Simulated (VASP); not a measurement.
# GdO (F-43m) in VASP: further runs, part 2 of 2

VASP 6.6.1. The steps go on from the part before.

### Step 4. Single point, PBEsol

INCAR reads:

```
  PREC = Accurate
  ENCUT = 600
  EDIFF = 1E-6
  ISMEAR = 0
  SIGMA = 0.05
  LREAL = False
  LASPH = True
  NELM = 200
  ALGO = Normal
  ISIF = 2
  LWAVE = False
  LCHARG = False
  GGA = PS
  NBANDS = 19
  GGA_COMPAT = False
  LMAXMIX = 6
```

KPOINTS reads:

```
regular mesh
0
Gamma
  4 4 4
```

POSCAR reads:

```
GdO
1.0
    0.0000000000      2.7000000000      2.7000000000
    2.7000000000      0.0000000000      2.7000000000
    2.7000000000      2.7000000000      0.0000000000
Gd O
1 1
Direct
    0.0000000000      0.0000000000      0.0000000000
    0.2500000000      0.2500000000      0.2500000000
```

Potentials or basis: VASP PAW PBE potentials, release 64 (Gd, O).

Command:

```
> cat potpaw_PBE.64/Gd/POTCAR potpaw_PBE.64/O/POTCAR > POTCAR
> mpirun -np 1 vasp_std > vasp.out
```

OUTCAR:

```text
PREC = Accurate
   ENCUT = 600
   EDIFF = 1E-6
   ISMEAR = 0
   LREAL = False
   LASPH = True
   NELM = 200
   ISIF = 2
   GGA = PS

 ion  position               nearest neighbor table
   1  0.000  0.000  0.000-   2 2.34   2 2.34   2 2.34   2 2.34
   2  0.250  0.250  0.250-   1 2.34   1 2.34   1 2.34   1 2.34

  LATTYP: Found a face centered cubic cell.
 ALAT       =     5.4000000000

  Lattice vectors:

 A1 = (   0.0000000000,   2.7000000000,   2.7000000000)
 A2 = (   2.7000000000,   0.0000000000,   2.7000000000)
 A3 = (   2.7000000000,   2.7000000000,   0.0000000000)

Analysis of symmetry for initial positions (statically):
=====================================================================
 Subroutine PRICEL returns:
 Original cell was already a primitive cell.

 Routine SETGRP: Setting up the symmetry group for a
 face centered cubic supercell.

 Subroutine GETGRP returns: Found 24 space group operations
 (whereof 24 operations were pure point group operations)
 out of a pool of 48 trial point group operations.

The static configuration has the point symmetry T_d .

Analysis of symmetry for dynamics (positions and initial velocities):
=====================================================================
 Subroutine PRICEL returns:
 Original cell was already a primitive cell.

 Routine SETGRP: Setting up the symmetry group for a
 face centered cubic supercell.

 Subroutine GETGRP returns: Found 24 space group operations
 (whereof 24 operations were pure point group operations)
 out of a pool of 48 trial point group operations.

The dynamic configuration has the point symmetry T_d .

 Subroutine INISYM returns: Found 24 space group operations
 (whereof 24 operations are pure point group operations),
 and found     1 'primitive' translations

----------------------------------------------------------------------------------------

                                     Primitive cell

  volume of cell :      39.3660

  direct lattice vectors                    reciprocal lattice vectors
     0.000000000  2.700000000  2.700000000    -0.185185185  0.185185185  0.185185185
     2.700000000  0.000000000  2.700000000     0.185185185 -0.185185185  0.185185185
     2.700000000  2.700000000  0.000000000     0.185185185  0.185185185 -0.185185185

  length of vectors
     3.818376618  3.818376618  3.818376618     0.320750150  0.320750150  0.320750150

  position of ions in fractional coordinates (direct lattice)
     0.000000000  0.000000000  0.000000000
     0.250000000  0.250000000  0.250000000

  ion indices of the primitive-cell ions
   primitive index   ion index
                 1           1
                 2           2

----------------------------------------------------------------------------------------

 KPOINTS: regular mesh

Automatic generation of k-mesh.
 Grid dimensions read from file:
 generate k-points for:    4    4    4

 Generating k-lattice:

  Cartesian coordinates                     Fractional coordinates (reciprocal lattice)
    -0.046296296  0.046296296  0.046296296     0.250000000  0.000000000  0.000000000
     0.046296296 -0.046296296  0.046296296     0.000000000  0.250000000  0.000000000
     0.046296296  0.046296296 -0.046296296     0.000000000  0.000000000  0.250000000

  Length of vectors
     0.080187537  0.080187537  0.080187537

  Shift w.r.t. Gamma in fractional coordinates (k-lattice)
     0.000000000  0.000000000  0.000000000

 Subroutine IBZKPT returns following result:
 ===========================================

 Found      8 irreducible k-points:

 Following reciprocal coordinates:
            Coordinates               Weight
  0.000000  0.000000  0.000000      1.000000
  0.250000  0.000000  0.000000      8.000000
  0.500000  0.000000  0.000000      4.000000
  0.250000  0.250000  0.000000      6.000000
  0.500000  0.250000  0.000000     24.000000
 -0.250000  0.250000  0.000000     12.000000
  0.500000  0.500000  0.000000      3.000000
 -0.250000  0.500000  0.250000      6.000000
   k-points           NKPTS =      8   k-points in BZ     NKDIM =      8   number of bands    NBANDS=     19
   number of dos      NEDOS =    301   number of ions     NIONS =      2
   total plane-waves  NPLWV =  32768
   dimension x,y,z NGX =    32 NGY =   32 NGZ =   32
   dimension x,y,z NGXF=    64 NGYF=   64 NGZF=   64
   ions per type =               1   1
   NGX,Y,Z   is equivalent  to a cutoff of  13.93, 13.93, 13.93 a.u.
   NGXF,Y,Z  is equivalent  to a cutoff of  27.86, 27.86, 27.86 a.u.
 SYSTEM =  unknown system
   PREC   = accura    normal or accurate (medium, high low for compatibility)
   ISTART =      0    job   : 0-new  1-cont  2-samecut
   ICHARG =      2    charge: 1-file 2-atom 10-const
   ISPIN  =      1    spin polarized calculation?
   LNONCOLLINEAR =      F non collinear calculations
   LSORBIT =      F    spin-orbit coupling
   LASPH  =      T    aspherical Exc in radial PAW
   ENCUT  =  600.0 eV  44.10 Ry    6.64 a.u.   7.63  7.63  7.63*2*pi/ulx,y,z
   NELM   =    200;   NELMIN=  2; NELMDL= -5     # of ELM steps
   EDIFF  = 0.1E-05   stopping-criterion for ELM
   LREAL  =      F    real-space projection
   EDIFFG = 0.1E-04   stopping-criterion for IOM
   NSW    =      0    number of steps for IOM
   IBRION =     -1    ionic relax: 0-MD 1-quasi-New 2-CG
   NFREE  =      0    steps in history (QN), initial steepest desc. (CG)
   ISIF   =      2    stress and relaxation
   ISYM   =      2    0-nonsym 1-usesym 2-fastsym
   POTIM  = 0.5000    time-step for ionic-motion
   TEBEG  =    0.0;   TEEND  =   0.0 temperature during run
   PSTRESS=    0.0 pullay stress
   NELECT =      24.0000    total number of electrons
   NUPDOWN=      -1.0000    fix difference up-down
   EMIN   =  10.00;   EMAX   =-10.00  energy-range for DOS
   EFERMI =   0.00;   METHOD = LEGACY
   ISMEAR =     0;   SIGMA  =   0.05  broadening in eV -4-tet -1-fermi 0-gaus
   EFERMI_NEDOS =   21; number of points for ismear=-14 and -15
   IALGO  =     38    algorithm
   IMIX   =      4    mixing-type and parameters
     AMIX     =   0.40;   BMIX     =  1.00
     AMIX_MAG =   1.60;   BMIX_MAG =  1.00
  volume/ion in A,a.u.               =      19.68       132.83
  Fermi-wavevector in a.u.,A,eV,Ry     =   1.388156  2.623234 26.218100  1.926976
  Thomas-Fermi vector in A             =   2.512309
   LORBIT       =      0    0 simple, 1 ext, 2 COOP (PROOUT), +10 PAW based schemes
   GGA     = PS    functional components
   LHFCALC =     F    Hartree Fock is set to
   AEXX    =    0.0000 exact exchange contribution
   IVDW    =     0    specifies the selected vdW correction
   LEPSILON=     F    determine dielectric tensor
   LRPA    =     F    only Hartree local field effects (RPA)
 non-spin polarized calculation
 Gauss-broadening in eV      SIGMA  =   0.05
  energy-cutoff  :      600.00
  volume of cell :       39.37
 maximum number of plane-waves:      1363
 NGX is ok and might be reduce to    32

 number of electron      24.0000006 magnetization

 Free energy of the ion-electron system (eV)
  ---------------------------------------------------
  ext. energy  EPLUGINS =         0.00000000
  ---------------------------------------------------
  free energy    TOTEN  =       -15.57889631 eV

  energy without entropy =      -15.51521106  energy(sigma->0) =      -15.54705369

 E-fermi :   3.1940     XC(G=0): -10.2746

 val. band max:        3.1884439147   @ k =   0.2500   0.2500   0.0000
 cond. band min:       3.1940545966   @ k =   0.5000   0.2500   0.0000
 fundamental gap:      0.0056106819
 Fermi energy:         3.1940109291

 k-point     1 :       0.0000    0.0000    0.0000
  band No.  band energies     occupation
      1     -38.9744      2.00000
      2     -16.8124      2.00000
      3     -16.8124      2.00000
      4     -16.8124      2.00000
      5     -15.5235      2.00000
      6      -1.7906      2.00000
[... 11 lines left out ...]
     18       7.4113      0.00000
     19       9.2892      0.00000
[... 133 lines left out ...]
 k-point     8 :      -0.2500    0.5000    0.2500
  band No.  band energies     occupation
      1     -38.9085      2.00000
      2     -18.3227      2.00000
      3     -17.2138      2.00000
      4     -17.0746      2.00000
      5     -13.8895      2.00000
      6      -1.5834      2.00000
[... 11 lines left out ...]
     18       8.1326      0.00000
     19       9.3275      0.00000

------------------------ aborting loop because EDIFF is reached ----------------------------------------

  FORCE on cell =-STRESS in cart. coord.  units (eV):
  Direction    XX          YY          ZZ          XY          YZ          ZX
  --------------------------------------------------------------------------------------
  -------------------------------------------------------------------------------------
  Total       -2.3630215     -2.3630215     -2.3630215     -0.0000000      0.0000000      0.0000000
  in kB      -96.1738426    -96.1738426    -96.1738426     -0.0000000      0.0000000      0.0000000
  external PRESSURE =     -96.1738426 kB  Pullay stress =       0.0000000 kB

 VOLUME and BASIS-vectors are now :
 -----------------------------------------------------------------------------
  energy-cutoff  :      600.00
  volume of cell :       39.37
      direct lattice vectors                 reciprocal lattice vectors
     0.000000000  2.700000000  2.700000000    -0.185185185  0.185185185  0.185185185
     2.700000000  0.000000000  2.700000000     0.185185185 -0.185185185  0.185185185
     2.700000000  2.700000000  0.000000000     0.185185185  0.185185185 -0.185185185

 POSITION                                       TOTAL-FORCE (eV/Angst)
 -----------------------------------------------------------------------------------
      0.00000      0.00000      0.00000        -0.000000     -0.000000     -0.000000
      1.35000      1.35000      1.35000         0.000000      0.000000      0.000000
 -----------------------------------------------------------------------------------
    total drift:                                0.000000      0.000000      0.000000

  FREE ENERGIE OF THE ION-ELECTRON SYSTEM (eV)
  ---------------------------------------------------
  free  energy   TOTEN  =       -15.5788963137 eV

  energy  without entropy=      -15.5152110603  energy(sigma->0) =      -15.54705369
```

OSZICAR:

```text
N       E                     dE             d eps       ncg     rms          rms(c)
DAV:   1     0.167418568895E+03    0.16742E+03   -0.98682E+03   384   0.727E+03
DAV:   2     0.134551949050E+02   -0.15396E+03   -0.14299E+03   379   0.425E+02
DAV:   3    -0.151833188807E+02   -0.28639E+02   -0.27602E+02   444   0.169E+02
[... 14 lines left out ...]
DAV:  18    -0.155789954848E+02    0.26019E-04   -0.31028E-05   536   0.396E-02    0.356E-01
DAV:  19    -0.155789172156E+02    0.78269E-04   -0.68756E-05   528   0.126E-01    0.179E-01
DAV:  20    -0.155789045508E+02    0.12665E-04   -0.33501E-05   568   0.485E-02    0.128E-01
DAV:  21    -0.155788953464E+02    0.92044E-05   -0.20283E-05   501   0.714E-02    0.810E-02
DAV:  22    -0.155788963137E+02   -0.96733E-06   -0.59190E-06   349   0.128E-02
   1 F= -.15578896E+02 E0= -.15547054E+02  d E =-.636853E-01
```

Run time: 31 s. Hardware: 1 thread of Intel Xeon 8259CL, shared host; peak memory 0.19 GiB.

Results:

| Property | Result |
| --- | --- |
| Free energy | -15.5789 eV |
| Pressure | -9.6 GPa |
| Band gap on the k mesh | zero (bands 12 and 13 overlap by 0.01 eV) |

Caveat: the k points lie up to 0.50 Å⁻¹ apart; the PAW data sets were made with another functional, which shifts forces and pressure a little; spin-orbit coupling is left out, which moves the levels of the heavy elements; the run has no spin polarisation; semilocal functionals describe open f shells poorly, which spoils levels, moments and volumes.
